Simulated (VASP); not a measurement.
# ZnO (P6_3mc) in VASP: notebook

Runs on ZnO. Level: r2SCAN. Tasks: relaxation of cell and atoms, relaxation of shape and atoms at fixed volume.

Everything below comes from runs of VASP 6.6.1. Logs are shortened: lines on timing, memory, paths and dates and some standing lists are left out, and cuts for length are marked.

## Step 1: The cell of the first run

It takes space group P6_3mc (No. 186, hexagonal). Conventional cell: a = 3.249 Å, b = 3.249 Å, c = 5.206 Å, α = 90.00°, β = 90.00°, γ = 120.00°. Zn (site symmetry 3m) has 4 O at 1.97 to 1.98 Å within 2.6 Å. Within 2.6 Å of O (site symmetry 3m) lie 4 Zn at 1.97 to 1.98 Å.

## Step 2: Relaxation of cell and atoms, r2SCAN

Input file POSCAR:

```
ZnO
1.0
    3.2493080000      0.0000000000      0.0000000000
   -1.6246540000      2.8139832727      0.0000000000
    0.0000000000      0.0000000000      5.2057090000
Zn O
2 2
Direct
    0.3333333333      0.6666666667      0.5000000000
    0.6666666667      0.3333333333      0.0000000000
    0.6666666667      0.3333333333      0.3790100000
    0.3333333333      0.6666666667      0.8790100000
```

Input file INCAR.step1:

```
ALGO = Normal ; EDIFF = 1E-4
ENCUT = 600 ; GGA = PE
ISMEAR = 0 ; LASPH = T
LCHARG = F ; LREAL = F
LWAVE = T ; NELM = 100
PREC = Accurate ; SIGMA = 0.02
```

Input file INCAR.step2:

```
ALGO = Normal ; EDIFF = 1E-6
EDIFFG = -0.005 ; ENCUT = 600
IBRION = 2 ; ISIF = 3
ISMEAR = 0 ; ISTART = 1
LASPH = T ; LCHARG = F
LMIXTAU = T ; LREAL = F
LWAVE = F ; METAGGA = R2SCAN
NELM = 100 ; NSW = 100
PREC = Accurate ; SIGMA = 0.02
```

Input file KPOINTS:

```
k-points
0
Gamma
  12 12 6
```

Potentials or basis: VASP PAW PBE potentials, release 64 (Zn, O).

On the command line:

```
$ cat potpaw_PBE.64/Zn/POTCAR potpaw_PBE.64/O/POTCAR > POTCAR
$ cp INCAR.step1 INCAR
$ mpirun -np 1 vasp_std > vasp.out
$ cp INCAR.step2 INCAR
$ mpirun -np 1 vasp_std > vasp.out
```

OUTCAR:

```text
EDIFF = 1E-6
   EDIFFG = -0.005
   ENCUT = 600
   IBRION = 2
   ISIF = 3
   ISMEAR = 0
   ISTART = 1
   LASPH = T
   LREAL = F
   METAGGA = R2SCAN
   NELM = 100
   NSW = 100
   PREC = Accurate

 ion  position               nearest neighbor table
   1  0.333  0.667  0.500-   4 1.97   3 1.98   3 1.98   3 1.98
   2  0.667  0.333  0.000-   3 1.97   4 1.98   4 1.98   4 1.98
   3  0.667  0.333  0.379-   2 1.97   1 1.98   1 1.98   1 1.98
   4  0.333  0.667  0.879-   1 1.97   2 1.98   2 1.98   2 1.98

  LATTYP: Found a hexagonal cell.
 ALAT       =     3.2493080000
 C/A-ratio  =     1.6020977390

  Lattice vectors:

 A1 = (   3.2493080000,   0.0000000000,   0.0000000000)
 A2 = (  -1.6246540000,   2.8139832727,   0.0000000000)
 A3 = (   0.0000000000,   0.0000000000,   5.2057090000)

Analysis of symmetry for initial positions (statically):
=====================================================================
 Subroutine PRICEL returns:
 Original cell was already a primitive cell.

 Routine SETGRP: Setting up the symmetry group for a
 hexagonal supercell.

 Subroutine GETGRP returns: Found 12 space group operations
 (whereof  6 operations were pure point group operations)
 out of a pool of 24 trial point group operations.

The static configuration has the point symmetry C_3v.
 The point group associated with its full space group is C_6v.

Analysis of symmetry for dynamics (positions and initial velocities):
=====================================================================
 Subroutine PRICEL returns:
 Original cell was already a primitive cell.

 Routine SETGRP: Setting up the symmetry group for a
 hexagonal supercell.

 Subroutine GETGRP returns: Found 12 space group operations
 (whereof  6 operations were pure point group operations)
 out of a pool of 24 trial point group operations.

The dynamic configuration has the point symmetry C_3v.
 The point group associated with its full space group is C_6v.

 Subroutine INISYM returns: Found 12 space group operations
 (whereof  6 operations are pure point group operations),
 and found     1 'primitive' translations

----------------------------------------------------------------------------------------

                                     Primitive cell

  volume of cell :      47.5984

  direct lattice vectors                    reciprocal lattice vectors
     3.249308000  0.000000000  0.000000000     0.307757836  0.177684070  0.000000000
    -1.624654000  2.813983273  0.000000000     0.000000000  0.355368139  0.000000000
     0.000000000  0.000000000  5.205709000     0.000000000  0.000000000  0.192096792

  length of vectors
     3.249308000  3.249308000  5.205709000     0.355368139  0.355368139  0.192096792

  position of ions in fractional coordinates (direct lattice)
     0.333333333  0.666666667  0.500000000
     0.666666667  0.333333333  0.000000000
     0.666666667  0.333333333  0.379010000
     0.333333333  0.666666667  0.879010000

  ion indices of the primitive-cell ions
   primitive index   ion index
                 1           1
                 2           2
                 3           3
                 4           4

----------------------------------------------------------------------------------------

 KPOINTS: k-points

Automatic generation of k-mesh.
 Grid dimensions read from file:
 generate k-points for:   12   12    6

 Generating k-lattice:

  Cartesian coordinates                     Fractional coordinates (reciprocal lattice)
     0.025646486  0.014807006  0.000000000     0.083333333  0.000000000  0.000000000
     0.000000000  0.029614012  0.000000000     0.000000000  0.083333333  0.000000000
     0.000000000  0.000000000  0.032016132     0.000000000  0.000000000  0.166666667

  Length of vectors
     0.029614012  0.029614012  0.032016132

  Shift w.r.t. Gamma in fractional coordinates (k-lattice)
     0.000000000  0.000000000  0.000000000

 Subroutine IBZKPT returns following result:
 ===========================================

 Found     76 irreducible k-points:

 Following reciprocal coordinates:
            Coordinates               Weight
  0.000000  0.000000  0.000000      1.000000
  0.083333  0.000000  0.000000      6.000000
  0.166667  0.000000  0.000000      6.000000
  0.250000  0.000000  0.000000      6.000000
  0.333333 -0.000000  0.000000      6.000000
  0.416667  0.000000  0.000000      6.000000
[... 16 lines left out ...]
  0.250000  0.000000  0.166667     12.000000
  0.333333 -0.000000  0.166667     12.000000
 [... further k-points ...]
   k-points           NKPTS =     76   k-points in BZ     NKDIM =     76   number of bands    NBANDS=     22
   number of dos      NEDOS =    301   number of ions     NIONS =      4
   total plane-waves  NPLWV =  32928
   dimension x,y,z NGX =    28 NGY =   28 NGZ =   42
   dimension x,y,z NGXF=    56 NGYF=   56 NGZF=   84
   ions per type =               2   2
   NGX,Y,Z   is equivalent  to a cutoff of  14.33, 14.33, 13.41 a.u.
   NGXF,Y,Z  is equivalent  to a cutoff of  28.65, 28.65, 26.83 a.u.
 SYSTEM =  unknown system
   PREC   = accura    normal or accurate (medium, high low for compatibility)
   ISTART =      1    job   : 0-new  1-cont  2-samecut
   ICHARG =      0    charge: 1-file 2-atom 10-const
   ISPIN  =      1    spin polarized calculation?
   LNONCOLLINEAR =      F non collinear calculations
   LSORBIT =      F    spin-orbit coupling
   LASPH  =      T    aspherical Exc in radial PAW
   ENCUT  =  600.0 eV  44.10 Ry    6.64 a.u.   6.49  6.49 10.40*2*pi/ulx,y,z
   NELM   =    100;   NELMIN=  2; NELMDL=  0     # of ELM steps
   EDIFF  = 0.1E-05   stopping-criterion for ELM
   LREAL  =      F    real-space projection
   EDIFFG = -.5E-02   stopping-criterion for IOM
   NSW    =    100    number of steps for IOM
   IBRION =      2    ionic relax: 0-MD 1-quasi-New 2-CG
   NFREE  =      1    steps in history (QN), initial steepest desc. (CG)
   ISIF   =      3    stress and relaxation
   ISYM   =      2    0-nonsym 1-usesym 2-fastsym
   POTIM  = 0.5000    time-step for ionic-motion
   TEBEG  =    0.0;   TEEND  =   0.0 temperature during run
   PSTRESS=    0.0 pullay stress
   NELECT =      36.0000    total number of electrons
   NUPDOWN=      -1.0000    fix difference up-down
   EMIN   =  10.00;   EMAX   =-10.00  energy-range for DOS
   EFERMI =   0.00;   METHOD = LEGACY
   ISMEAR =     0;   SIGMA  =   0.02  broadening in eV -4-tet -1-fermi 0-gaus
   EFERMI_NEDOS =   21; number of points for ismear=-14 and -15
   IALGO  =     38    algorithm
   IMIX   =      4    mixing-type and parameters
     AMIX     =   0.40;   BMIX     =  1.00
     AMIX_MAG =   1.60;   BMIX_MAG =  1.00
  volume/ion in A,a.u.               =      11.90        80.30
  Fermi-wavevector in a.u.,A,eV,Ry     =   1.491574  2.818667 30.270160  2.224794
  Thomas-Fermi vector in A             =   2.604212
   LORBIT       =      0    0 simple, 1 ext, 2 COOP (PROOUT), +10 PAW based schemes
   METAGGA = R2SCAN    functional components
   LHFCALC =     F    Hartree Fock is set to
   AEXX    =    0.0000 exact exchange contribution
   IVDW    =     0    specifies the selected vdW correction
   LEPSILON=     F    determine dielectric tensor
   LRPA    =     F    only Hartree local field effects (RPA)
 conjugate gradient relaxation of ions
 non-spin polarized calculation
 Gauss-broadening in eV      SIGMA  =   0.02
  energy-cutoff  :      600.00
  volume of cell :       47.60
 maximum number of plane-waves:      1617
 NGX is ok and might be reduce to    28

--------------------------------------- Ionic step        1  -------------------------------------------

 number of electron      36.0000008 magnetization

 Free energy of the ion-electron system (eV)
  ---------------------------------------------------
  ext. energy  EPLUGINS =         0.00000000
  ---------------------------------------------------
  free energy    TOTEN  =       -36.32305923 eV

  energy without entropy =      -36.32305923  energy(sigma->0) =      -36.32305923

------------------------ aborting loop because EDIFF is reached ----------------------------------------

  FORCE on cell =-STRESS in cart. coord.  units (eV):
  Direction    XX          YY          ZZ          XY          YZ          ZX
  --------------------------------------------------------------------------------------
  -------------------------------------------------------------------------------------
  Total       -0.2708257     -0.2708257      0.1816686      0.0000000      0.0000000      0.0000000
  in kB       -9.1160809     -9.1160809      6.1150234      0.0000000      0.0000000      0.0000000
  external PRESSURE =      -4.0390461 kB  Pullay stress =       0.0000000 kB
[... 95 lines left out ...]
  FREE ENERGIE OF THE ION-ELECTRON SYSTEM (eV)
  ---------------------------------------------------
  free  energy   TOTEN  =       -36.3243224403 eV

  energy  without entropy=      -36.3243224403  energy(sigma->0) =      -36.32432244

[... ionic steps 4 to 17 ...]

--------------------------------------- Ionic step       18  -------------------------------------------

 number of electron      36.0000009 magnetization

------------------------ aborting loop because EDIFF is reached ----------------------------------------

  FORCE on cell =-STRESS in cart. coord.  units (eV):
  Direction    XX          YY          ZZ          XY          YZ          ZX
  --------------------------------------------------------------------------------------
  -------------------------------------------------------------------------------------
  Total       -0.0177549     -0.0177549      0.0323313      0.0000000      0.0000000      0.0000000
  in kB       -0.5993581     -0.5993581      1.0914193      0.0000000      0.0000000      0.0000000
  external PRESSURE =      -0.0357656 kB  Pullay stress =       0.0000000 kB
[... 61 lines left out ...]
  energy  without entropy=      -36.3243480119  energy(sigma->0) =      -36.32434801

--------------------------------------- Ionic step       20  -------------------------------------------

 number of electron      36.0000009 magnetization

 Free energy of the ion-electron system (eV)
  ---------------------------------------------------
  ext. energy  EPLUGINS =         0.00000000
  ---------------------------------------------------
  free energy    TOTEN  =       -36.32435726 eV

  energy without entropy =      -36.32435726  energy(sigma->0) =      -36.32435726

 E-fermi :   0.9756     XC(G=0): -11.6789

 val. band max:        0.8736640394   @ k =   0.0000   0.0000   0.0000
 cond. band min:       2.1018461335   @ k =   0.0000   0.0000   0.0000
 fundamental gap:      1.2281820941
 Fermi energy:         0.9755884873

 k-point     1 :       0.0000    0.0000    0.0000
  band No.  band energies     occupation
      1     -18.2328      2.00000
      2     -17.5439      2.00000
      3      -4.9587      2.00000
      4      -4.9586      2.00000
      5      -4.9097      2.00000
      6      -4.8446      2.00000
[... 574 lines left out ...]
      6      -4.5528      2.00000
[... 14 lines left out ...]
     21       9.8378      0.00000
     22      10.4169      0.00000

 [... further k-points ...]

------------------------ aborting loop because EDIFF is reached ----------------------------------------

  FORCE on cell =-STRESS in cart. coord.  units (eV):
  Direction    XX          YY          ZZ          XY          YZ          ZX
  --------------------------------------------------------------------------------------
  -------------------------------------------------------------------------------------
  Total        0.0004833      0.0004833      0.0073328      0.0000000      0.0000000      0.0000000
  in kB        0.0163178      0.0163178      0.2475613      0.0000000      0.0000000      0.0000000
  external PRESSURE =       0.0933989 kB  Pullay stress =       0.0000000 kB
[... 19 lines left out ...]
  FREE ENERGIE OF THE ION-ELECTRON SYSTEM (eV)
  ---------------------------------------------------
  free  energy   TOTEN  =       -36.3243572642 eV

  energy  without entropy=      -36.3243572642  energy(sigma->0) =      -36.32435726

 reached required accuracy - stopping structural energy minimisation
```

Run time: 50 min. Hardware: 1 thread of Intel Xeon 6975P-C (Granite Rapids), shared host; peak memory 0.25 GiB.

What came out:

- Free energy: -36.3244 eV
- Relaxed volume: 11.86 Å³/atom
- Relaxed cell: a = 3.240 Å, b = 3.240 Å, c = 5.221 Å, α = 90.00°, β = 90.00°, γ = 120.00°
- Space group after relaxing (to 0.1 Å): P6_3mc (No. 186)
- Energy gained by relaxing: 0.3 meV/atom
- Ionic steps: 20
- Pressure after relaxing: 0.0 GPa
- Band gap on the k mesh: 1.23 eV

Step by step:
```csv
step,energy change (eV),largest force (eV/Å),pressure (GPa),volume (Å³)
1,0.0000,0.0657,-0.40,47.60
2,-0.0012,0.0288,0.21,47.39
3,-0.0013,0.0092,0.08,47.44
4,-0.0013,0.0044,0.04,47.45
5,-0.0013,0.0061,0.08,47.44
6,-0.0012,0.0092,-0.05,47.48
7,-0.0012,0.0094,-0.01,47.47
8,-0.0013,0.0035,-0.06,47.48
9,-0.0013,0.0006,-0.10,47.48
10,-0.0013,0.0015,0.00,47.48
11,-0.0013,0.0010,-0.05,47.48
12,-0.0013,0.0011,-0.05,47.48
13,-0.0013,0.0014,-0.06,47.48
14,-0.0013,0.0020,-0.05,47.47
15,-0.0013,0.0030,0.00,47.47
16,-0.0013,0.0042,-0.02,47.46
17,-0.0013,0.0077,0.02,47.45
18,-0.0013,0.0050,0.00,47.46
19,-0.0013,0.0021,0.03,47.46
20,-0.0013,0.0014,0.01,47.46
```

Final structure:
```
Zn O
1.0
     3.23986    0.00000    0.00000
    -1.61993    2.80580    0.00000
     0.00000    0.00000    5.22053
Zn O
2 2
Cartesian
  0.0000 1.8705 2.6095
  1.6199 0.9353 5.2198
  1.6199 0.9353 1.9794
  0.0000 1.8705 4.5897
```

Levels at points of the mesh, in eV from the valence-band top:
| k point | band 15 | band 16 | band 17 | band 18 | band 19 | band 20 | band 21 | band 22 |
| --- | --- | --- | --- | --- | --- | --- | --- | --- |
| (0.00, 0.00, 0.00) | -0.81 | -0.09 | 0.00 | 0.00 | 1.23 | 5.86 | 8.81 | 13.71 |
| (0.50, 0.00, 0.00) | -2.86 | -2.32 | -1.30 | -0.86 | 6.41 | 7.36 | 8.07 | 9.29 |
| (0.00, 0.00, 0.50) | -0.40 | -0.40 | -0.40 | -0.40 | 3.93 | 3.93 | 10.81 | 10.81 |
| (0.50, 0.00, 0.50) | -1.54 | -1.54 | -1.41 | -1.41 | 6.24 | 6.24 | 9.15 | 9.15 |

Caveat: the PAW data sets were made with another functional, which shifts forces and pressure a little. r2SCAN opens gaps a little over a GGA but as a rule still falls short of measured ones.

(Part 1 of 2 ends here.)
